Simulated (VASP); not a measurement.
# Pt (Fm-3m) in VASP: notebook

The runs below take Pt through single point, with PBE.

Everything below comes from runs of VASP 6.6.1. Logs are shortened: lines on timing, memory, paths and dates and some standing lists are left out, and cuts for length are marked.

**1. The cell of the first run**

It takes space group Fm-3m (No. 225, cubic). Conventional cell: a = 3.851 Å, b = 3.851 Å, c = 3.851 Å, α = 90.00°, β = 90.00°, γ = 90.00°. Within 3.6 Å of Pt (site symmetry m-3m) lie 12 Pt at 2.72 Å.

**2. Single point, PBE (equal strain along all axes, cell held: -3.0 %)**

File INCAR:

```
SYSTEM = Pt
PREC = Accurate
ENCUT = 520
EDIFF = 1E-6
ISMEAR = 0
SIGMA = 0.1
LREAL = .FALSE.
LASPH = .TRUE.
NELM = 80
ALGO = Fast
ISIF = 2
LWAVE = .FALSE.
LCHARG = .TRUE.
GGA = PE
LELF = .TRUE.
LVHAR = .TRUE.
NBANDS = 17
```

File KPOINTS:

```
regular mesh
0
G
  18 18 14
  0 0 0
```

File POSCAR:

```
Pt
1.0
    1.9255034023      1.9255034023      0.0000000000
   -1.9255034023      1.9255034023      0.0000000000
    0.0000000000      0.0000000000      3.8510068045
Pt
2
Direct
    0.0000000000      0.0000000000      0.0000000000
    0.5000000000      0.5000000000      0.5000000000
```

Potentials or basis: VASP PAW PBE potentials, release 64 (Pt).

Command:

```bash
> cat potpaw_PBE.64/Pt/POTCAR > POTCAR
> mpirun -np 1 vasp_std > vasp.out
```

OUTCAR:

```text
SYSTEM = Pt
   PREC = Accurate
   ENCUT = 520
   EDIFF = 1E-6
   ISMEAR = 0
   LREAL = .FALSE.
   LASPH = .TRUE.
   NELM = 80
   ISIF = 2
   GGA = PE

 ion  position               nearest neighbor table
   1  0.000  0.000  0.000-   2 2.72   2 2.72   2 2.72   2 2.72   2 2.72   2 2.72   2 2.72   2 2.72

   2  0.500  0.500  0.500-   1 2.72   1 2.72   1 2.72   1 2.72   1 2.72   1 2.72   1 2.72   1 2.72

  LATTYP: Found a simple tetragonal cell.
 ALAT       =     2.7230730259
 C/A-ratio  =     1.4142135623

  Lattice vectors:

 A1 = (   1.9255034023,   1.9255034023,   0.0000000000)
 A2 = (  -1.9255034023,   1.9255034023,   0.0000000000)
 A3 = (   0.0000000000,   0.0000000000,   3.8510068045)

Analysis of symmetry for initial positions (statically):
=====================================================================
 Subroutine PRICEL returns following result:

  LATTYP: Found a face centered cubic cell.
 ALAT       =     3.8510068046

  Lattice vectors:

 A1 = (   0.0000000000,  -1.9255034023,  -1.9255034023)
 A2 = (   1.9255034023,   0.0000000000,  -1.9255034023)
 A3 = (   1.9255034023,  -1.9255034023,  -0.0000000000)

   2 primitive cells build up your supercell.

 Routine SETGRP: Setting up the symmetry group for a
 simple tetragonal supercell.

 Subroutine GETGRP returns: Found 16 space group operations
 (whereof 16 operations were pure point group operations)
 out of a pool of 16 trial point group operations.

The static configuration has the point symmetry D_4h.

Analysis of symmetry for dynamics (positions and initial velocities):
=====================================================================
 Subroutine PRICEL returns following result:

  LATTYP: Found a face centered cubic cell.
 ALAT       =     3.8510068046

  Lattice vectors:

 A1 = (   0.0000000000,  -1.9255034023,  -1.9255034023)
 A2 = (   1.9255034023,   0.0000000000,  -1.9255034023)
 A3 = (   1.9255034023,  -1.9255034023,  -0.0000000000)

   2 primitive cells build up your supercell.

 Routine SETGRP: Setting up the symmetry group for a
 simple tetragonal supercell.

 Subroutine GETGRP returns: Found 16 space group operations
 (whereof 16 operations were pure point group operations)
[... 92 lines left out ...]
   ISTART =      0    job   : 0-new  1-cont  2-samecut
   ICHARG =      2    charge: 1-file 2-atom 10-const
   ISPIN  =      1    spin polarized calculation?
   LNONCOLLINEAR =      F non collinear calculations
   LSORBIT =      F    spin-orbit coupling
   LASPH  =      T    aspherical Exc in radial PAW
   ENCUT  =  520.0 eV  38.22 Ry    6.18 a.u.   5.06  5.06  7.16*2*pi/ulx,y,z
   NELM   =     80;   NELMIN=  2; NELMDL= -5     # of ELM steps
   EDIFF  = 0.1E-05   stopping-criterion for ELM
   LREAL  =      F    real-space projection
   EDIFFG = 0.1E-04   stopping-criterion for IOM
   NSW    =      0    number of steps for IOM
   IBRION =     -1    ionic relax: 0-MD 1-quasi-New 2-CG
   NFREE  =      0    steps in history (QN), initial steepest desc. (CG)
   ISIF   =      2    stress and relaxation
   ISYM   =      2    0-nonsym 1-usesym 2-fastsym
   POTIM  = 0.5000    time-step for ionic-motion
   TEBEG  =    0.0;   TEEND  =   0.0 temperature during run
   PSTRESS=    0.0 pullay stress
   NELECT =      20.0000    total number of electrons
   NUPDOWN=      -1.0000    fix difference up-down
   EMIN   =  10.00;   EMAX   =-10.00  energy-range for DOS
   EFERMI =   0.00;   METHOD = LEGACY
   ISMEAR =     0;   SIGMA  =   0.10  broadening in eV -4-tet -1-fermi 0-gaus
   EFERMI_NEDOS =   21; number of points for ismear=-14 and -15
   IALGO  =     68    algorithm
   IMIX   =      4    mixing-type and parameters
     AMIX     =   0.40;   BMIX     =  1.00
     AMIX_MAG =   1.60;   BMIX_MAG =  1.00
  volume/ion in A,a.u.               =      14.28        96.35
  Fermi-wavevector in a.u.,A,eV,Ry     =   1.453853  2.747384 28.758485  2.113689
  Thomas-Fermi vector in A             =   2.571072
   LORBIT       =      0    0 simple, 1 ext, 2 COOP (PROOUT), +10 PAW based schemes
   GGA     = PE    functional components
   LHFCALC =     F    Hartree Fock is set to
   AEXX    =    0.0000 exact exchange contribution
   IVDW    =     0    specifies the selected vdW correction
   LEPSILON=     F    determine dielectric tensor
   LRPA    =     F    only Hartree local field effects (RPA)
 non-spin polarized calculation
 RMM-DIIS sequential band-by-band and
 Gauss-broadening in eV      SIGMA  =   0.10
  energy-cutoff  :      520.00
  volume of cell :       28.56
 maximum number of plane-waves:       794
   NGX = 11   NGY = 11   NGZ = 15

 number of electron      19.9999992 magnetization

 Free energy of the ion-electron system (eV)
  ---------------------------------------------------
  ext. energy  EPLUGINS =         0.00000000
  ---------------------------------------------------
  free energy    TOTEN  =       -11.98743993 eV

  energy without entropy =      -11.96950606  energy(sigma->0) =      -11.97847300

 E-fermi :  12.3535     XC(G=0): -13.8219

 val. band max:       12.3525843385   @ k =   0.2778   0.1111   0.0714
 cond. band min:      12.3645703027   @ k =   0.3333   0.1667   0.0000
 fundamental gap:      0.0119859642
 Fermi energy:        12.3535064595

 k-point     1 :       0.0000    0.0000    0.0000
  band No.  band energies     occupation
      1       1.5023      2.00000
      2       4.6411      2.00000
      3       5.1320      2.00000
      4       8.2107      2.00000
      5       8.2107      2.00000
      6       8.2109      2.00000
[... 457 lines left out ...]
      4       6.9446      2.00000
      5       7.8356      2.00000
      6       8.4297      2.00000
[... 9 lines left out ...]
     16      27.5923      0.00000
     17      29.4544      0.00000

 [... further k-points ...]

------------------------ aborting loop because EDIFF is reached ----------------------------------------

  FORCE on cell =-STRESS in cart. coord.  units (eV):
  Direction    XX          YY          ZZ          XY          YZ          ZX
  --------------------------------------------------------------------------------------
  -------------------------------------------------------------------------------------
  Total        5.0902237      5.0902237      5.0767927      0.0000000      0.0000000     -0.0000000
  in kB      285.5976223    285.5976223    284.8440516      0.0000000      0.0000000     -0.0000000
  external PRESSURE =     285.3464320 kB  Pullay stress =       0.0000000 kB

 VOLUME and BASIS-vectors are now :
 -----------------------------------------------------------------------------
  energy-cutoff  :      520.00
  volume of cell :       28.56
      direct lattice vectors                 reciprocal lattice vectors
     1.925503402  1.925503402  0.000000000     0.259672353  0.259672353  0.000000000
    -1.925503402  1.925503402  0.000000000    -0.259672353  0.259672353  0.000000000
     0.000000000  0.000000000  3.851006804     0.000000000  0.000000000  0.259672353

 POSITION                                       TOTAL-FORCE (eV/Angst)
 -----------------------------------------------------------------------------------
      0.00000      0.00000      0.00000        -0.000000      0.000000      0.000000
      0.00000      1.92550      1.92550         0.000000     -0.000000     -0.000000
 -----------------------------------------------------------------------------------
    total drift:                               -0.000000      0.000000      0.000000

  FREE ENERGIE OF THE ION-ELECTRON SYSTEM (eV)
  ---------------------------------------------------
  free  energy   TOTEN  =       -11.9874399320 eV

  energy  without entropy=      -11.9695060610  energy(sigma->0) =      -11.97847300
```

OSZICAR:

```text
N       E                     dE             d eps       ncg     rms          rms(c)
DAV:   1     0.105944488690E+03    0.10594E+03   -0.10378E+04 15248   0.113E+03
DAV:   2    -0.107878864243E+02   -0.11673E+03   -0.11101E+03 16318   0.251E+02
DAV:   3    -0.127142523981E+02   -0.19264E+01   -0.19057E+01 18314   0.322E+01
DAV:   4    -0.127241391370E+02   -0.98867E-02   -0.98854E-02 17764   0.246E+00
DAV:   5    -0.127242311521E+02   -0.92015E-04   -0.92013E-04 18545   0.240E-01    0.215E+01
RMM:   6    -0.120866712899E+02    0.63756E+00   -0.79133E-01 14987   0.682E+00    0.115E+01
RMM:   7    -0.119966836583E+02    0.89988E-01   -0.27067E-01 15375   0.406E+00    0.293E+00
RMM:   8    -0.119880842804E+02    0.85994E-02   -0.40228E-02 15580   0.157E+00    0.952E-01
RMM:   9    -0.119874000095E+02    0.68427E-03   -0.21360E-03 16676   0.352E-01    0.725E-02
RMM:  10    -0.119874353902E+02   -0.35381E-04   -0.33813E-04 16666   0.120E-01    0.818E-02
RMM:  11    -0.119874499975E+02   -0.14607E-04   -0.48463E-05 16833   0.466E-02    0.139E-01
RMM:  12    -0.119874396610E+02    0.10336E-04   -0.24125E-05 16315   0.400E-02    0.428E-02
RMM:  13    -0.119874399320E+02   -0.27103E-06   -0.26878E-06 13125   0.112E-02
   1 F= -.11987440E+02 E0= -.11978473E+02  d E =-.179339E-01
```

stdout:

```text
POSCAR found type information on POSCAR Pt
 POSCAR found :  1 types and       2 ions
 scaLAPACK will be used
 LDA part: xc-table for (Slater+PW92), standard interpolation
 POSCAR, INCAR and KPOINTS ok, starting setup
 FFT: planning ... GRIDC
 FFT: planning ... GRID_SOFT
 FFT: planning ... GRID
 WAVECAR not read
 entering main loop
```

Wall time 2.1 min (1 thread of Intel Xeon Platinum 8124M at 3.00GHz (Skylake/Cascade Lake), shared host); peak memory 0.28 GiB.

Results:

```yaml
Free_energy: -11.9874 eV
Pressure: 28.5 GPa
Band_gap_on_the_k_mesh: zero (bands 10 and 11 overlap by 1.87 eV)
```

Caveat: the cell differs from its parent crystal (equal strain along all axes, cell held: -3.0 %); the cell stands under pressure; spin-orbit coupling is left out, which moves the levels of the heavy elements.

**3. Single point, PBE (equal strain along all axes, cell held: -2.0 %)**

File INCAR:

```
SYSTEM = Pt
ALGO     = Fast           ! electronic algorithm
EDIFF    = 1E-6           ! SCF threshold, eV
ENCUT    = 520            ! plane-wave cutoff, eV
GGA      = PE             ! functional
ISIF     = 2              ! what is computed and relaxed
ISMEAR   = 0              ! smearing method
LASPH    = .TRUE.         ! aspherical terms in the spheres
LCHARG   = .TRUE.         ! write CHGCAR
LELF     = .TRUE.         ! ELF
LREAL    = .FALSE.        ! projectors in reciprocal space
LVHAR    = .TRUE.       
LWAVE    = .FALSE.        ! write WAVECAR
NBANDS   = 17             ! bands
NELM     = 60             ! most SCF steps
PREC     = Accurate       ! precision mode
SIGMA    = 0.1            ! smearing width, eV
```

File KPOINTS:

```
k-points
0
G
  18 18 14
  0 0 0
```

File POSCAR:

```
Pt
1.0
    1.9453539528      1.9453539528      0.0000000000
   -1.9453539528      1.9453539528      0.0000000000
    0.0000000000      0.0000000000      3.8907079056
Pt
2
Direct
    0.0000000000      0.0000000000      0.0000000000
    0.5000000000      0.5000000000      0.5000000000
```

Potentials or basis: VASP PAW PBE potentials, release 64 (Pt).

Command:

```bash
> cat potpaw_PBE.64/Pt/POTCAR > POTCAR
> mpirun -np 1 vasp_std > vasp.out
```

Wall time 1.9 min (1 thread of Intel Xeon Platinum 8124M at 3.00GHz (Skylake/Cascade Lake), shared host); peak memory 0.29 GiB.

The run converged. Its results:

- Free energy: -12.1141 eV
- Pressure: 17.2 GPa
- Band gap on the k mesh: zero (bands 10 and 11 overlap by 1.76 eV)

Levels at points of the mesh, in eV from the Fermi level:
```
           k point  band 7  band 8  band 9  band 10  band 11  band 12  band 13  band 14
(0.00, 0.00, 0.00)   -1.70   -1.70    0.01     0.52     0.52     1.74     9.15    11.47
(0.50, 0.00, 0.00)   -2.67   -2.67   -1.81    -1.81     1.93     1.93    10.92    10.92
(0.50, 0.50, 0.00)    0.52    0.52    0.52     0.52     1.74     1.74     9.15     9.15
(0.00, 0.00, 0.50)   -2.22   -2.22   -2.22    -2.22    -0.90    -0.90    17.38    17.38
(0.50, 0.00, 0.50)   -0.57   -0.57    0.05     0.05     0.05     0.05     6.03     6.03
(0.50, 0.50, 0.50)   -2.10   -2.10    0.52     0.52     7.29     7.29     8.41     8.41
```

Caveat: the cell differs from its parent crystal (equal strain along all axes, cell held: -2.0 %); the cell stands under pressure; spin-orbit coupling is left out, which moves the levels of the heavy elements.
